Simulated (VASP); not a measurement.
# Pb (Fd-3m) in VASP: a series of runs

The runs below take Pb through electric field gradients, with PBE, LDA.

Everything below comes from runs of VASP 6.6.1. Logs are shortened: lines on timing, memory, paths and dates and some standing lists are left out, and cuts for length are marked.

## Step 1: The cell of the first run

It takes space group Fd-3m (No. 227, cubic). The conventional cell has a = 7.056 Å, b = 7.056 Å, c = 7.056 Å, α = 90.00°, β = 90.00°, γ = 90.00°. Pb (site symmetry -43m) has 4 Pb at 3.06 Å within 4.0 Å.

This isn't the form of Pb at room conditions, which is fcc.

## Step 2: Electric field gradients, PBE

The input, INCAR:

```
SYSTEM = Pb
ALGO = Normal ; EDIFF = 1E-8
ENCUT = 400 ; GGA = PE
GGA_COMPAT = .False. ; ISIF = 2
ISMEAR = -1 ; LASPH = .True.
LCHARG = .False. ; LEFG = .True.
LREAL = .False. ; LWAVE = .False.
NBANDS = 21 ; NELM = 120
PREC = Accurate ; SIGMA = 0.05
```

The input, KPOINTS:

```
k-points
0
Gamma
  9 9 9
  0 0 0
```

The input, POSCAR:

```
Pb
1.0
    0.0000000000      3.5278039657      3.5278039657
    3.5278039657      0.0000000000      3.5278039657
    3.5278039657      3.5278039657      0.0000000000
Pb
2
Direct
    0.0000000000      0.0000000000      0.0000000000
    0.2500000000      0.2500000000      0.2500000000
```

Potentials or basis: VASP PAW PBE potentials, release 64 (Pb_d).

Launch:

```sh
$ cat potpaw_PBE.64/Pb_d/POTCAR > POTCAR
$ mpirun -np 1 vasp_std > vasp.out
```

OUTCAR:

```text
SYSTEM = Pb
   EDIFF = 1E-8
   ENCUT = 400
   GGA = PE
   ISIF = 2
   ISMEAR = -1
   LASPH = .True.
   LREAL = .False.
   NELM = 120
   PREC = Accurate

 ion  position               nearest neighbor table
   1  0.000  0.000  0.000-   2 3.06   2 3.06   2 3.06   2 3.06
   2  0.250  0.250  0.250-   1 3.06   1 3.06   1 3.06   1 3.06

  LATTYP: Found a face centered cubic cell.
 ALAT       =     7.0556079314

  Lattice vectors:

 A1 = (   0.0000000000,   3.5278039657,   3.5278039657)
 A2 = (   3.5278039657,   0.0000000000,   3.5278039657)
 A3 = (   3.5278039657,   3.5278039657,   0.0000000000)

Analysis of symmetry for initial positions (statically):
=====================================================================
 Subroutine PRICEL returns:
 Original cell was already a primitive cell.

 Routine SETGRP: Setting up the symmetry group for a
 face centered cubic supercell.

 Subroutine GETGRP returns: Found 48 space group operations
 (whereof 24 operations were pure point group operations)
 out of a pool of 48 trial point group operations.

The static configuration has the point symmetry T_d .
 The point group associated with its full space group is O_h .

Analysis of symmetry for dynamics (positions and initial velocities):
=====================================================================
 Subroutine PRICEL returns:
 Original cell was already a primitive cell.

 Routine SETGRP: Setting up the symmetry group for a
 face centered cubic supercell.

 Subroutine GETGRP returns: Found 48 space group operations
 (whereof 24 operations were pure point group operations)
 out of a pool of 48 trial point group operations.

The dynamic configuration has the point symmetry T_d .
 The point group associated with its full space group is O_h .

 Subroutine INISYM returns: Found 48 space group operations
 (whereof 24 operations are pure point group operations),
 and found     1 'primitive' translations

----------------------------------------------------------------------------------------

                                     Primitive cell

  volume of cell :      87.8099

  direct lattice vectors                    reciprocal lattice vectors
     0.000000000  3.527803966  3.527803966    -0.141731231  0.141731231  0.141731231
     3.527803966  0.000000000  3.527803966     0.141731231 -0.141731231  0.141731231
     3.527803966  3.527803966  0.000000000     0.141731231  0.141731231 -0.141731231

  length of vectors
     4.989068214  4.989068214  4.989068214     0.245485694  0.245485694  0.245485694

  position of ions in fractional coordinates (direct lattice)
     0.000000000  0.000000000  0.000000000
     0.250000000  0.250000000  0.250000000

  ion indices of the primitive-cell ions
   primitive index   ion index
                 1           1
                 2           2

----------------------------------------------------------------------------------------

 KPOINTS: k-points

Automatic generation of k-mesh.
 Grid dimensions read from file:
 generate k-points for:    9    9    9

 Generating k-lattice:

  Cartesian coordinates                     Fractional coordinates (reciprocal lattice)
    -0.015747915  0.015747915  0.015747915     0.111111111  0.000000000  0.000000000
     0.015747915 -0.015747915  0.015747915     0.000000000  0.111111111  0.000000000
     0.015747915  0.015747915 -0.015747915     0.000000000  0.000000000  0.111111111

  Length of vectors
     0.027276188  0.027276188  0.027276188

  Shift w.r.t. Gamma in fractional coordinates (k-lattice)
     0.000000000  0.000000000  0.000000000

 Subroutine IBZKPT returns following result:
 ===========================================

 Found     35 irreducible k-points:

 Following reciprocal coordinates:
            Coordinates               Weight
  0.000000  0.000000  0.000000      1.000000
  0.111111  0.000000  0.000000      8.000000
  0.222222  0.000000  0.000000      8.000000
  0.333333  0.000000  0.000000      8.000000
  0.444444  0.000000  0.000000      8.000000
  0.111111  0.111111  0.000000      6.000000
[... 16 lines left out ...]
 -0.333333  0.333333  0.000000     12.000000
  0.444444  0.444444  0.000000      6.000000
 [... further k-points ...]
   k-points           NKPTS =     35   k-points in BZ     NKDIM =     35   number of bands    NBANDS=     21
   number of dos      NEDOS =    301   number of ions     NIONS =      2
   total plane-waves  NPLWV =  46656
   dimension x,y,z NGX =    36 NGY =   36 NGZ =   36
   dimension x,y,z NGXF=    72 NGYF=   72 NGZF=   72
   ions per type =               2
   NGX,Y,Z   is equivalent  to a cutoff of  12.00, 12.00, 12.00 a.u.
   NGXF,Y,Z  is equivalent  to a cutoff of  23.99, 23.99, 23.99 a.u.
 SYSTEM =  Pb
   PREC   = accura    normal or accurate (medium, high low for compatibility)
   ISTART =      0    job   : 0-new  1-cont  2-samecut
   ICHARG =      2    charge: 1-file 2-atom 10-const
   ISPIN  =      1    spin polarized calculation?
   LNONCOLLINEAR =      F non collinear calculations
   LSORBIT =      F    spin-orbit coupling
   LASPH  =      T    aspherical Exc in radial PAW
   ENCUT  =  400.0 eV  29.40 Ry    5.42 a.u.   8.14  8.14  8.14*2*pi/ulx,y,z
   NELM   =    120;   NELMIN=  2; NELMDL= -5     # of ELM steps
   EDIFF  = 0.1E-07   stopping-criterion for ELM
   LREAL  =      F    real-space projection
   EDIFFG = 0.1E-06   stopping-criterion for IOM
   NSW    =      0    number of steps for IOM
   IBRION =     -1    ionic relax: 0-MD 1-quasi-New 2-CG
   NFREE  =      0    steps in history (QN), initial steepest desc. (CG)
   ISIF   =      2    stress and relaxation
   ISYM   =      2    0-nonsym 1-usesym 2-fastsym
   POTIM  = 0.5000    time-step for ionic-motion
   TEBEG  =    0.0;   TEEND  =   0.0 temperature during run
   PSTRESS=    0.0 pullay stress
   NELECT =      28.0000    total number of electrons
   NUPDOWN=      -1.0000    fix difference up-down
   EMIN   =  10.00;   EMAX   =-10.00  energy-range for DOS
   EFERMI =   0.00;   METHOD = LEGACY
   ISMEAR =    -1;   SIGMA  =   0.05  broadening in eV -4-tet -1-fermi 0-gaus
   EFERMI_NEDOS =   21; number of points for ismear=-14 and -15
   IALGO  =     38    algorithm
   IMIX   =      4    mixing-type and parameters
     AMIX     =   0.40;   BMIX     =  1.00
     AMIX_MAG =   1.60;   BMIX_MAG =  1.00
  volume/ion in A,a.u.               =      43.90       296.29
  Fermi-wavevector in a.u.,A,eV,Ry     =   1.118441  2.113547 17.019666  1.250910
  Thomas-Fermi vector in A             =   2.255072
   LORBIT       =      0    0 simple, 1 ext, 2 COOP (PROOUT), +10 PAW based schemes
   GGA     = PE    functional components
   LHFCALC =     F    Hartree Fock is set to
   AEXX    =    0.0000 exact exchange contribution
   IVDW    =     0    specifies the selected vdW correction
   LEPSILON=     F    determine dielectric tensor
   LRPA    =     F    only Hartree local field effects (RPA)
 non-spin polarized calculation
  energy-cutoff  :      400.00
  volume of cell :       87.81
 maximum number of plane-waves:      1639
 NGX is ok and might be reduce to    36
   NGX = 17   NGY = 17   NGZ = 17

 number of electron      28.0000007 magnetization

 Free energy of the ion-electron system (eV)
  ---------------------------------------------------
  ext. energy  EPLUGINS =         0.00000000
  ---------------------------------------------------
  free energy    TOTEN  =        -6.60973525 eV

  energy without entropy =       -6.60587450  energy(sigma->0) =       -6.60780487

 E-fermi :   3.7253     XC(G=0):  -8.1012

 val. band max:        3.5631275227   @ k =   0.1111   0.1111   0.0000
 cond. band min:       3.8103162135   @ k =  -0.1111   0.1111   0.0000
 fundamental gap:      0.2471886908
 Fermi energy:         3.7252786078

 k-point     1 :       0.0000    0.0000    0.0000
  band No.  band energies     occupation
      1     -13.3835      2.00000
      2     -13.3835      2.00000
      3     -13.3835      2.00000
      4     -13.3191      2.00000
      5     -13.3191      2.00000
      6     -12.9654      2.00000
[... 13 lines left out ...]
     20      11.6102      0.00000
     21      11.6102      0.00000
[... 529 lines left out ...]
 k-point    24 :       0.4444    0.4444    0.0000
  band No.  band energies     occupation
      1     -13.4389      2.00000
      2     -13.4389      2.00000
      3     -13.3284      2.00000
      4     -13.2621      2.00000
      5     -13.1665      2.00000
      6     -13.1030      2.00000
[... 13 lines left out ...]
     20      12.0940      0.00000
     21      13.5697      0.00000

 [... further k-points ...]

------------------------ aborting loop because EDIFF is reached ----------------------------------------

  FORCE on cell =-STRESS in cart. coord.  units (eV):
  Direction    XX          YY          ZZ          XY          YZ          ZX
  --------------------------------------------------------------------------------------
  -------------------------------------------------------------------------------------
  Total       -0.0250728     -0.0250728     -0.0250728      0.0000000      0.0000000      0.0000000
  in kB       -0.4574782     -0.4574782     -0.4574782      0.0000000      0.0000000      0.0000000
  external PRESSURE =      -0.4574782 kB  Pullay stress =       0.0000000 kB

 VOLUME and BASIS-vectors are now :
 -----------------------------------------------------------------------------
  energy-cutoff  :      400.00
  volume of cell :       87.81
      direct lattice vectors                 reciprocal lattice vectors
     0.000000000  3.527803966  3.527803966    -0.141731231  0.141731231  0.141731231
     3.527803966  0.000000000  3.527803966     0.141731231 -0.141731231  0.141731231
     3.527803966  3.527803966  0.000000000     0.141731231  0.141731231 -0.141731231

 POSITION                                       TOTAL-FORCE (eV/Angst)
 -----------------------------------------------------------------------------------
      0.00000      0.00000      0.00000        -0.000000     -0.000000      0.000000
      1.76390      1.76390      1.76390         0.000000      0.000000     -0.000000
 -----------------------------------------------------------------------------------
    total drift:                                0.000000      0.000000      0.000000

  FREE ENERGIE OF THE ION-ELECTRON SYSTEM (eV)
  ---------------------------------------------------
  free  energy   TOTEN  =        -6.6097352484 eV

  energy  without entropy=       -6.6058744996  energy(sigma->0) =       -6.60780487

 Electric field gradients (V/A^2)
---------------------------------------------------------------------
 ion       V_xx      V_yy      V_zz      V_xy      V_xz      V_yz
---------------------------------------------------------------------
   1      -0.000     0.000     0.000     0.002     0.002     0.002
   2      -0.000     0.000     0.000     0.002     0.002     0.002
---------------------------------------------------------------------

 Electric field gradients after diagonalization (V/A^2)
 (convention: |V_zz| > |V_xx| > |V_yy|)
----------------------------------------------------------------------
 ion       V_xx      V_yy      V_zz     asymmetry (V_yy - V_xx)/ V_zz
----------------------------------------------------------------------
   1      -0.002    -0.002     0.003       0.000
   2      -0.002    -0.002     0.003       0.000
----------------------------------------------------------------------

           NMR quadrupolar parameters

 Cq : quadrupolar parameter    Cq=e*Q*V_zz/h
 eta: asymmetry parameters     (V_yy - V_xx)/ V_zz
 Q  : nuclear electric quadrupole moment in mb (millibarn)
----------------------------------------------------------------------
 ion       Cq(MHz)       eta       Q (mb)
----------------------------------------------------------------------
   1       0.000       0.000       1.000
   2       0.000       0.000       1.000
----------------------------------------------------------------------
```

Wall time 54 s (1 thread of Intel Xeon (Emerald Rapids), shared host); peak memory 0.21 GiB.

What came out:

| Item | Value |
| --- | --- |
| Free energy | -6.6097 eV |
| Pressure | 0.0 GPa |
| Band gap on the k mesh | zero (bands 14 and 15 overlap by 1.01 eV) |
| Largest electric field gradient by atom | under 0.05 V/Å² on every atom |

Levels at points of the mesh, in eV from the Fermi level:
```
           k point  band 10  band 11  band 12  band 13  band 14  band 15  band 16  band 17  band 18  band 19
(0.00, 0.00, 0.00)   -16.68   -10.76    -4.37     0.32     0.32     0.32     2.30     2.30     2.30     4.03
```

Caveat: spin-orbit coupling is left out, which moves the levels of the heavy elements.

(Continued in part 2 of 2.)

The gap in the log of VASP goes by the Fermi energy; the results here count the filled bands.